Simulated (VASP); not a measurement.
A run of VASP 6.6.1 is set up as follows.

Contents of INCAR:

```
  PREC = Accurate
  ENCUT = 520
  EDIFF = 1E-7
  ISMEAR = 0
  SIGMA = 0.15
  LREAL = False
  LASPH = True
  NELM = 80
  ALGO = Normal
  ISIF = 2
  LWAVE = False
  LCHARG = False
  GGA = PE
  NBANDS = 16
```

The input KPOINTS:

```
Automatic mesh
0
Gamma
  16 16 16
```

Contents of POSCAR:

```
GaSb
1.0
   -2.6366500000      2.6366500000      1.6443500000
    2.6366500000     -2.6366500000      1.6443500000
    2.6366500000      2.6366500000     -1.6443500000
Ga Sb
1 1
Direct
    0.2500000000      0.7500000000      0.5000000000
    0.0000000000      0.0000000000      0.0000000000
```

Potentials or basis: VASP PAW PBE potentials, release 64 (Ga_d, Sb).

The run is started by

```sh
$ cat potpaw_PBE.64/Ga_d/POTCAR potpaw_PBE.64/Sb/POTCAR > POTCAR
$ mpirun -np 1 vasp_std > vasp.out
```

**Question.** Predict the pressure.

**Answer.** 4.3 GPa.

**Question.** Estimate the band gap on the k mesh.

**Answer.** Zero (bands 9 and 10 overlap by 5.33 eV).

Stress tensor (GPa, compression positive):
```
6.16 0.00 0.00
0.00 6.16 0.00
0.00 0.00 0.66
```

Caveat: the stress differs along the axes, from 1 to 6 GPa; spin-orbit coupling is left out, which moves the levels of the heavy elements.

Cost: the PBE single point behind this (2 atoms in its input) took 4.8 min of wall time on one MPI rank of Intel Xeon 6975P-C (Granite Rapids). The host was shared with other jobs.
